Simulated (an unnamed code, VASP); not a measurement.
**One calculation of NaW, two programs**

```
CELL_PARAMETERS angstrom
2.59771 0.00000 0.00000
0.00000 2.59771 0.00000
0.00000 0.00000 5.97137
ATOMIC_POSITIONS crystal
Na 0.50000 0.50000 0.00000
W 0.50000 0.50000 0.50000
```

Alike in both runs: functional PBE; k mesh 6 × 6 × 4; occupations gaussian, width 0.1 eV; no spin polarisation.

The unnamed code relaxed the structure, and its values are those at the end. VASP's run is a single point on that final structure, the one shown.

|  | VASP | unnamed code |
| --- | --- | --- |
| version | VASP 6.6.1 | unnamed code |
| potentials or method | VASP PAW PBE potentials, release 64 (Na_pv, W_sv) | scalar-relativistic, plane waves, PAW |
| plane-wave cutoff (eV) | 520 | 420 |
| valence electrons in the cell | 21 | 23 |

|  | VASP | unnamed code | unnamed code less VASP |
| --- | --- | --- | --- |
| gap on the k mesh at the Fermi level (eV) | none | none | - |
| pressure (GPa) | 0.1 | -0.2 | -0.26 |

A gap of «none» marks a metal or a gap that the smearing closes. The functional is the same, so the differences come from potentials, cutoffs and numerics. VASP's potentials hold 21 valence electrons a cell and the unnamed code's 23, so a difference there can come from the potentials and not from the codes.

The k mesh is coarse, so the values compare programs but aren't converged. Neither program's run includes spin-orbit coupling.

How long it took:

- unnamed code: 5.5 s of wall time on 1 thread of an Arm Neoverse V2, started by `dft run input.yaml --threads 1 --pin off --max-ram 2560MiB --backend cpu --events-out ev --progress --plain --runs-dir out`.

Each time is that of a single run on a shared host, so it is rough. The unnamed code's time covers its whole relaxation, of 5 steps. The unnamed code was a development build. These times show the scale of the cost.
